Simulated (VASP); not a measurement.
# Sr (P6/mmm) in VASP: a series of runs, part 2 of 2

VASP 6.6.1.

## 3. Single point, LDA (48.79 Å³/atom)

The input, INCAR:

```
ALGO = Normal ; EDIFF = 1E-7
ENCUT = 520 ; GGA = CA
ISIF = 2 ; ISMEAR = -1
LASPH = True ; LCHARG = False
LREAL = False ; LWAVE = False
NBANDS = 22 ; NELM = 100
PREC = Accurate ; SIGMA = 0.1
```

The input, KPOINTS:

```
k-points
0
Gamma
  6 6 9
```

The input, POSCAR:

```
Sr
1.0
    6.5762677183      0.0000000000      0.0000000000
   -3.2881338592      5.6952149062      0.0000000000
    0.0000000000      0.0000000000      3.9079738921
Sr
3
Direct
    0.0000000000      0.0000000000      0.0000000000
    0.3333333333      0.6666666667      0.5000000000
    0.6666666667      0.3333333333      0.5000000000
```

Potentials or basis: VASP PAW LDA potentials, release 64 (Sr_sv).

On the command line:

```bash
$ cat potpaw_LDA.64/Sr_sv/POTCAR > POTCAR
$ mpirun -np 1 vasp_std > vasp.out
```

It took 2.1 min on 1 thread of Intel Xeon 6975P-C (Granite Rapids), shared host; peak memory 0.25 GiB.

Results (log left out):

- Free energy: -5.6002 eV
- Pressure: 0.0 GPa
- Band gap on the k mesh: zero (bands 15 and 16 overlap by 0.33 eV)

Levels at points of the mesh, in eV from the Fermi level:
| k point | band 12 | band 13 | band 14 | band 15 | band 16 | band 17 | band 18 | band 19 |
| --- | --- | --- | --- | --- | --- | --- | --- | --- |
| (0.00, 0.00, 0.00) | -18.16 | -3.81 | -0.21 | 0.25 | 0.25 | 0.30 | 0.30 | 0.54 |
| (0.50, 0.00, 0.00) | -18.17 | -2.41 | -2.36 | -1.14 | 0.44 | 1.02 | 1.20 | 1.21 |

## 4. Single point, LDA (50.74 Å³/atom)

This run uses another cell than the first one, of 50.74 Å³/atom.

The input, INCAR:

```
PREC = Accurate ; ENCUT = 520
EDIFF = 1E-7 ; ISMEAR = -1
SIGMA = 0.1 ; LREAL = F
LASPH = T ; NELM = 80
ALGO = Normal ; ISIF = 2
LWAVE = F ; LCHARG = F
GGA = CA ; NBANDS = 22
```

The input, KPOINTS:

```
Automatic mesh
0
Gamma
  6 6 9
```

The input, POSCAR:

```
Sr
1.0
    6.6628074809      0.0000000000      0.0000000000
   -3.3314037404      5.7701605389      0.0000000000
    0.0000000000      0.0000000000      3.9594004986
Sr
3
Direct
    0.0000000000      0.0000000000      0.0000000000
    0.3333333333      0.6666666667      0.5000000000
    0.6666666667      0.3333333333      0.5000000000
```

Potentials or basis: VASP PAW LDA potentials, release 64 (Sr_sv).

On the command line:

```bash
$ cat potpaw_LDA.64/Sr_sv/POTCAR > POTCAR
$ mpirun -np 1 vasp_std > vasp.out
```

OUTCAR:

```text
PREC = Accurate
   ENCUT = 520
   EDIFF = 1E-7
   ISMEAR = -1
   LREAL = F
   LASPH = T
   NELM = 80
   ISIF = 2
   GGA = CA

 ion  position               nearest neighbor table
   1  0.000  0.000  0.000-   2 4.33   3 4.33   2 4.33   3 4.33   2 4.33   2 4.33   3 4.33   3 4.33
                             3 4.33   3 4.33   2 4.33   2 4.33
   2  0.333  0.667  0.500-   3 3.85   3 3.85   3 3.85   1 4.33   1 4.33   1 4.33   1 4.33   1 4.33
                             1 4.33
   3  0.667  0.333  0.500-   2 3.85   2 3.85   2 3.85   1 4.33   1 4.33   1 4.33   1 4.33   1 4.33
                             1 4.33
[... 799 lines left out ...]
  Direction    XX          YY          ZZ          XY          YZ          ZX
  --------------------------------------------------------------------------------------
  -------------------------------------------------------------------------------------
  Total       -0.4707175     -0.4707175     -0.4405853     -0.0000000     -0.0000000     -0.0000000
  in kB       -4.9544604     -4.9544604     -4.6373085     -0.0000000     -0.0000000     -0.0000000
  external PRESSURE =      -4.8487431 kB  Pullay stress =       0.0000000 kB

 VOLUME and BASIS-vectors are now :
 -----------------------------------------------------------------------------
  energy-cutoff  :      520.00
  volume of cell :      152.22
      direct lattice vectors                 reciprocal lattice vectors
     6.662807481  0.000000000  0.000000000     0.150086882  0.086652702  0.000000000
    -3.331403740  5.770160539  0.000000000     0.000000000  0.173305403  0.000000000
     0.000000000  0.000000000  3.959400499     0.000000000  0.000000000  0.252563488

 POSITION                                       TOTAL-FORCE (eV/Angst)
 -----------------------------------------------------------------------------------
      0.00000      0.00000      0.00000        -0.000000      0.000000      0.000000
     -0.00000      3.84677      1.97970        -0.000000      0.000000     -0.000000
      3.33140      1.92339      1.97970         0.000000     -0.000000      0.000000
 -----------------------------------------------------------------------------------
    total drift:                                0.000000     -0.000000      0.000000

  FREE ENERGIE OF THE ION-ELECTRON SYSTEM (eV)
  ---------------------------------------------------
  free  energy   TOTEN  =        -5.5912145588 eV

  energy  without entropy=       -5.4355493598  energy(sigma->0) =       -5.51338196
```

stdout:

```text
POSCAR found type information on POSCAR Sr
 POSCAR found :  1 types and       3 ions
 scaLAPACK will be used
 LDA part: xc-table for (Slater(with rela. corr.)+CA(PZ))
 , standard interpolation
 POSCAR, INCAR and KPOINTS ok, starting setup
 FFT: planning ... GRIDC
 FFT: planning ... GRID_SOFT
 FFT: planning ... GRID
 WAVECAR not read
 entering main loop
```

Run time: 2.1 min. Hardware: 1 thread of Intel Xeon 6975P-C (Granite Rapids), shared host; peak memory 0.26 GiB.

Results:

- Free energy: -5.5912 eV
- Pressure: -0.5 GPa
- Band gap on the k mesh: zero (bands 15 and 16 overlap by 0.27 eV)

Levels at points of the mesh, in eV from the Fermi level:
| k point | band 13 | band 14 | band 15 | band 16 | band 17 | band 18 |
| --- | --- | --- | --- | --- | --- | --- |
| (0.00, 0.00, 0.00) | -3.76 | -0.19 | 0.22 | 0.22 | 0.27 | 0.27 |
| (0.50, 0.00, 0.00) | -2.41 | -2.36 | -1.12 | 0.36 | 1.01 | 1.19 |

## 5. Single point, LDA (52.69 Å³/atom)

This run uses another cell than the first one, of 52.69 Å³/atom.

The input, INCAR:

```
SYSTEM = Sr
  PREC = Accurate
  ENCUT = 520
  EDIFF = 1E-6
  ISMEAR = -1
  SIGMA = 0.1
  LREAL = .FALSE.
  LASPH = .TRUE.
  NELM = 60
  ALGO = Normal
  ISIF = 2
  LWAVE = .FALSE.
  LCHARG = .TRUE.
  LELF = .TRUE.
  LVHAR = .TRUE.
  NBANDS = 22
```

The input, KPOINTS:

```
Automatic mesh
0
G
  6 6 9
  0 0 0
```

The input, POSCAR:

```
Sr
1.0
    6.7471557703      0.0000000000      0.0000000000
   -3.3735778852      5.8432083004      0.0000000000
    0.0000000000      0.0000000000      4.0095248134
Sr
3
Direct
    0.0000000000      0.0000000000      0.0000000000
    0.3333333333      0.6666666667      0.5000000000
    0.6666666667      0.3333333333      0.5000000000
```

On the command line:

```bash
$ cat potpaw_LDA.64/Sr_sv/POTCAR > POTCAR
$ mpirun -np 1 vasp_std > vasp.out
```

Wall time 2 min (1 thread of Intel Xeon 6975P-C (Granite Rapids), shared host); peak memory 0.26 GiB.

Results (log left out):

```yaml
Free_energy: -5.5664 eV
Pressure: -0.9 GPa
Band_gap_on_the_k_mesh: zero (bands 15 and 16 overlap by 0.21 eV)
```

Stress tensor (GPa, compression positive):
```
-0.91  0.00  0.00
 0.00 -0.91  0.00
 0.00  0.00 -0.82
```

Levels at points of the mesh, in eV from the Fermi level:
```
           k point  band 11  band 12  band 13  band 14  band 15  band 16  band 17  band 18  band 19  band 20
(0.00, 0.00, 0.00)   -18.35   -18.33    -3.71    -0.18     0.20     0.20     0.24     0.24     0.44     1.88
(0.50, 0.00, 0.00)   -18.37   -18.34    -2.39    -2.36    -1.10     0.30     1.01     1.18     1.19     1.31
```

## 6. Overview

| cell | k mesh | gap on the mesh (eV) | pressure (GPa) |
| --- | --- | --- | --- |
| a = 6.576, b = 6.576, c = 3.908 Å, angles 90.0, 90.0, 120.0°, 3 atoms | 6 × 6 × 8 | none | 0.0 |
| a = 6.576, b = 6.576, c = 3.908 Å, angles 90.0, 90.0, 120.0°, 3 atoms | 6 × 6 × 9 | none | 0.0 |
| a = 6.663, b = 6.663, c = 3.959 Å, angles 90.0, 90.0, 120.0°, 3 atoms | 6 × 6 × 9 | none | -0.5 |
| a = 6.747, b = 6.747, c = 4.010 Å, angles 90.0, 90.0, 120.0°, 3 atoms | 6 × 6 × 9 | none | -0.9 |

Alike in all rows: task single point; level LDA; potentials or basis VASP PAW LDA potentials, release 64 (Sr_sv); no spin polarisation; cutoff (eV) 520; smearing fermi-dirac 0.1 eV.

Total energies depend on the potentials used, so only differences within one code and one set of settings carry meaning.
